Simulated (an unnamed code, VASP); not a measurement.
# Two plane-wave programs on In2SiS

```xyz
4
Lattice="5.1943 0.0000 0.0000 0.0000 5.1943 0.0000 0.0000 0.0000 3.5600" Properties=species:S:1:pos:R:3 pbc="T T T"
In    2.5971    0.0000    0.0000
In    0.0000    2.5971    0.0000
Si    0.0000    0.0000    0.0000
S     2.5971    2.5971    1.7800
```

Change from the starting cell: species swapped into the SrFeO2 type (P4/mmm, No. 123).

Alike in both runs: functional PBE; k mesh 3 × 3 × 4; occupations gaussian, width 0.15 eV; no spin polarisation.

The unnamed code relaxed the structure, and its values are those at the end. VASP's run is a single point on that final structure, the one shown.

|  | VASP | unnamed code |
| --- | --- | --- |
| version | VASP 6.6.1 | unnamed code |
| potentials or method | VASP PAW PBE potentials, release 64 (In_d, Si, S) | scalar-relativistic, plane waves, PAW |
| plane-wave cutoff (eV) | 500 | 420 |
| valence electrons in the cell | 36 | 36 |

```tsv
	VASP	unnamed code	unnamed code less VASP
gap on the k mesh at the Fermi level (eV)	none	none	-
pressure (GPa)	0.1	0.2	+0.06
```

A gap of «none» marks a metal or a gap that the smearing closes.

The k mesh is coarse, so the values compare programs but aren't converged.

Time and hardware:

|  | unnamed code | VASP |
| --- | --- | --- |
| wall time | 6.7 s | not given |
| run on | 1 thread | 1 core |
| processor | Intel Xeon Platinum 8488C (Sapphire Rapids) | Intel Xeon 8259CL |
| launch command | `dft run input.yaml --threads 1 --pin off --max-ram 2560MiB --backend cpu --events-out ev --progress --plain --runs-dir out` | `mpirun -np 1 vasp_std > vasp.out` |

Each run was timed once on a shared host, so it is rough. The unnamed code's time covers its whole relaxation, of 6 steps. The unnamed code was a development build.
